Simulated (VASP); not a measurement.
Ti, 1 atom in the cell. It takes space group Im-3m (No. 229, cubic). The conventional cell has a = 3.396 Å, b = 3.396 Å, c = 3.396 Å, α = 90.00°, β = 90.00°, γ = 90.00°. Within 3.9 Å of Ti (site symmetry m-3m) lie 14 Ti at 2.94 to 3.40 Å. This isn't the form of Ti at room conditions, which is hcp.

| Quantity | Value |
| --- | --- |
| Program | VASP 6.6.1 |
| Task | single point |
| Functional | PBE |
| Potentials or basis | VASP PAW PBE potentials, release 64 (Ti_sv) |
| Cutoff | 520 eV |
| k mesh | 22 × 22 × 22 |
| Occupations | gaussian, width 0.15 eV |
| Spin | collinear spin |
| Starting moments | [0.4] μB |
| Fixed moment | 0.4 μB |
| Dipole correction | no |
| Further INCAR settings | ALGO = Fast; EDIFF = 1e-07; NBANDS = 16 |

Potentials or basis: VASP PAW PBE potentials, release 64 (Ti_sv).

Launch:

```sh
$ cat potpaw_PBE.64/Ti_sv/POTCAR > POTCAR
$ mpirun -np 1 vasp_std > vasp.out
```

Hardware: 1 thread of AMD EPYC 9R45 96-Core Processor (Zen 5), on a shared host.

Question: Estimate the wall time of this run.

Answer: Run time: 2.3 min on 1 thread of AMD EPYC 9R45 96-Core Processor (Zen 5) (shared host), peak memory 0.23 GiB. Counts: scf iterations 20, k points 328.
